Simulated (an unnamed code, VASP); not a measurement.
Ga7PdN8 in VASP and in the unnamed code

INCAR

```
  ALGO = Normal
  EDIFF = 1E-7
  ENCUT = 520
  GGA = PS
  ISIF = 2
  ISMEAR = 0
  ISPIN = 2
  LASPH = T
  LCHARG = T
  LELF = T
  LMAXMIX = 4
  LORBIT = 11
  LREAL = Auto
  LVHAR = T
  LWAVE = F
  MAGMOM = 0 0 0 0 0 0 0 0 0 0 0 0 0 0 0 0
  NBANDS = 88
  NELM = 150
  PREC = Accurate
  SIGMA = 0.05
```

KPOINTS

```
k-points
0
Gamma
  3 3 3
```

Contents of POSCAR:

```
Ga7PdN8
1.0
    6.3800000000      0.0000000000      0.0000000000
   -3.1900000000      5.5252421000      0.0000000000
    0.0000000000      0.0000000000      5.1890000000
Pd Ga N
1 7 8
Direct
    0.3333333333      0.1666666667      0.9970661367
    0.3367868153      0.6683934076      0.0013916944
    0.8316065924      0.1632131847      0.0013916944
    0.8316065924      0.6683934076      0.0013916944
    0.1645381660      0.3354618340      0.4974567470
    0.1645381660      0.8290763319      0.4974567470
    0.6709236681      0.3354618340      0.4974567470
    0.6666666667      0.8333333333      0.4986304684
    0.3333333333      0.1666666667      0.4037776122
    0.3349280613      0.6674640307      0.3738691721
    0.8325359693      0.1650719387      0.3738691721
    0.8325359693      0.6674640307      0.3738691721
    0.1551430545      0.3448569455      0.8695298536
    0.1551430545      0.8102861089      0.8695298536
    0.6897138911      0.3448569455      0.8695298536
    0.6666666667      0.8333333333      0.8737833818
```

Input for the unnamed code:

```yaml
crystal:
  lattice:
    - [6.38, 0.0, 0.0]
    - [-3.19, 5.5252421, 0.0]
    - [0.0, 0.0, 5.189]
  atoms:
    - { symbol: Pd, position: [0.3333333333, 0.1666666667, 0.9970661367], spin: 3.0 }
    - { symbol: Ga, position: [0.3367868153, 0.6683934076, 0.0013916944] }
    - { symbol: Ga, position: [0.8316065924, 0.1632131847, 0.0013916944] }
    - { symbol: Ga, position: [0.8316065924, 0.6683934076, 0.0013916944] }
    - { symbol: Ga, position: [0.164538166, 0.335461834, 0.497456747] }
    - { symbol: Ga, position: [0.164538166, 0.8290763319, 0.497456747] }
    - { symbol: Ga, position: [0.6709236681, 0.335461834, 0.497456747] }
    - { symbol: Ga, position: [0.6666666667, 0.8333333333, 0.4986304684] }
    - { symbol: "N", position: [0.3333333333, 0.1666666667, 0.4037776122] }
    - { symbol: "N", position: [0.3349280613, 0.6674640307, 0.3738691721] }
    - { symbol: "N", position: [0.8325359693, 0.1650719387, 0.3738691721] }
    - { symbol: "N", position: [0.8325359693, 0.6674640307, 0.3738691721] }
    - { symbol: "N", position: [0.1551430545, 0.3448569455, 0.8695298536] }
    - { symbol: "N", position: [0.1551430545, 0.8102861089, 0.8695298536] }
    - { symbol: "N", position: [0.6897138911, 0.3448569455, 0.8695298536] }
    - { symbol: "N", position: [0.6666666667, 0.8333333333, 0.8737833818] }
basis:
  ecutwfc: 420
  ecutrho_ratio: 4
kpoints:
  mp_grid: { grid: [3, 3, 3] }
hamiltonian:
  xc: pbesol
  hubbard:
    sites:
      - { site: 0, l: d, u_eff: 0.0, starting_ns: [{ spin: up, occupation_matrix: s0up }, { spin: down, occupation_matrix: s0down }] }
    occupation_matrices:
      s0up:
        matrix:
          - [0.97, 0.0, 0.0, 0.0, 0.0]
          - [0.0, 0.97, 0.0, 0.0, 0.0]
          - [0.0, 0.0, 0.97, 0.0, 0.0]
          - [0.0, 0.0, 0.0, 0.97, 0.0]
          - [0.0, 0.0, 0.0, 0.0, 0.97]
      s0down:
        matrix:
          - [0.02, 0.0, 0.0, 0.0, 0.0]
          - [0.0, 0.02, 0.0, 0.0, 0.0]
          - [0.0, 0.0, 0.02, 0.0, 0.0]
          - [0.0, 0.0, 0.0, 0.97, 0.0]
          - [0.0, 0.0, 0.0, 0.0, 0.97]
    ns_hold: until_converged
scf:
  occupations: { method: gaussian, width: 0.05 }
  lower_state_search: "off"
  max_iter: 150
output:
  forces: true
  stress: true
  eigenvalues: true
  populations: true
  hubbard: { sites: [{ site: 0, l: d }] }
magnetization:
  spin_polarized: true
```

Alike in both runs: task single point; functional PBEsol; k mesh 3 × 3 × 3; occupations gaussian, width 0.05 eV; collinear spin.

|  | VASP | unnamed code |
| --- | --- | --- |
| version | VASP 6.6.1 | unnamed code |
| potentials or method | VASP PAW PBE potentials, release 64 (Pd, Ga_d, N) | scalar-relativistic, plane waves, PAW |
| plane-wave cutoff (eV) | 520 | 420 |
| valence electrons in the cell | 141 | 149 |

VASP gave:

| Item | Value |
| --- | --- |
| gap on the k mesh at the Fermi level (eV) | none |
| pressure (GPa) | 3.1 |
| traceless stress, the component that is largest in VASP (GPa) | -0.83 |
| rms of the force components (eV/Å) | 0.154 |

Q: Estimate the unnamed code's values.

A: gap on the k mesh at the Fermi level (eV): none; pressure (GPa): 3.4; traceless stress, the component that is largest in VASP (GPa): -0.86; rms of the force components (eV/Å): 0.154.

VASP's potentials were made for PBE, not for PBEsol. Atom by atom the forces differ by 0.006 eV/Å (rms over components). A gap of «none» marks a metal or a gap that the smearing closes. VASP's potentials hold 141 valence electrons a cell and the unnamed code's 149, so a difference there can come from the potentials and not from the codes. The unnamed code's warnings: seeded moment not kept, specified occupation not kept.

The k mesh is coarse, so the values compare programs but aren't converged.

Time and hardware:

|  | VASP | unnamed code |
| --- | --- | --- |
| wall time | not given | 44 s |
| run on | 1 core | 4 threads |
| processor | Intel Xeon Platinum 8259CL (Skylake/Cascade Lake) | Arm Neoverse V2 |
| launch command | `mpirun -np 1 vasp_std > vasp.out` | `dft run input.yaml --threads 4 --pin off --max-ram 8192MiB --backend cpu --events-out ev --progress --plain --runs-dir out` |

Each run was timed once on a shared host, so it is rough. A time includes anything else that the run computed. The unnamed code was a development build. These times show the scale of the cost.
